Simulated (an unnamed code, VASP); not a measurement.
This is a calculation of Ge for VASP 6.6.1.

INCAR

```
SYSTEM = Ge
PREC = Accurate ; ENCUT = 620
EDIFF = 1E-7 ; ISMEAR = -1
SIGMA = 0.05 ; LREAL = .False.
LASPH = .True. ; NELM = 300
ALGO = All ; ISIF = 3
LWAVE = .False. ; LCHARG = .False.
GGA = B5 ; ALDAX = 1.0
AGGAX = 1.0 ; AGGAC = 1.0
ALDAC = 0.0 ; IVDW = 13
VDW_S6 = 1.0 ; VDW_S8 = 2.34076671
VDW_A1 = 0.44488865 ; VDW_A2 = 4.0933009
IBRION = 2 ; NSW = 60
EDIFFG = -0.01 ; GGA_COMPAT = .False.
NELMIN = 4 ; ISEARCH = 1
KPAR = 4
```

The input KPOINTS:

```
regular mesh
0
Gamma
  11 11 10
  0 0 0
```

Contents of POSCAR:

```
Ge
1.0
    1.3971490000     -2.6005160000      0.0000000000
    1.3971490000      2.6005160000      0.0000000000
    0.0000000000      0.0000000000      2.6982310000
Ge
1
Direct
    0.5000000000      0.5000000000      0.0000000000
```

Potentials or basis: VASP PAW PBE potentials, release 64 (Ge_d).

The run is started by

```sh
$ cat potpaw_PBE.64/Ge_d/POTCAR > POTCAR
$ mpirun -np 4 vasp_std > vasp.out
```

**Question.** Translate it to the unnamed code. Potentials there: unnamed-code PAW.

**Answer.** As run (the cutoff follows the program's own potentials):

The input input.yaml:

```yaml
crystal:
  lattice:
    - [1.397149, -2.600516, 0.0]
    - [1.397149, 2.600516, 0.0]
    - [0.0, 0.0, 2.698231]
  atoms:
    - { symbol: Ge, position: [0.5, 0.5, 0.0] }
hamiltonian:
  xc: blyp
  pseudopotentials: { kind: paw }
  dispersion: d4
kpoints:
  mp_grid: { grid: [11, 11, 10] }
scf:
  occupations: { method: fermi_dirac, width: 0.05 }
output:
  forces: true
  stress: true
  eigenvalues: true
relax:
  f_tol: 0.01
  max_steps: 40
  cell: { stress_tol: 0.05 }
```

Potentials or basis: unnamed-code PAW.

Run with:

```sh
$ dft run input.yaml --threads 2 --pin off --max-ram 5632MiB --backend cpu --events-out ev --progress --plain --runs-dir out
```

Both were run:

|  | VASP | unnamed code | unnamed code less VASP |
| --- | --- | --- | --- |
| gap on the k mesh at the Fermi level, each at its own relaxed structure (eV) | none | none | - |
| relaxed volume (Å³/atom) | 19.70 | 19.59 | -0.113 |
| relaxed length of the cell vector where the two differ most in proportion (Å) | 2.786 | 2.883 | +0.0968 |

VASP's potentials were made for PBE, not for BLYP. A gap of «none» marks a metal or a gap that the smearing closes.

Noted on the unnamed code's run: the plane-wave basis is chosen anew once the cell has moved, so the energies of steps on either side of that aren't comparable.

Cost of the runs:

- unnamed code: 12 s of wall time on 2 threads of an Arm Neoverse V1, started by `dft run input.yaml --threads 2 --pin off --max-ram 5632MiB --backend cpu --events-out ev --progress --plain --runs-dir out`.

Each run was timed once on a host shared with other jobs, which can slow it. The unnamed code's time covers its whole relaxation, of 7 steps. The unnamed code was a development build. These times show the scale of the cost.
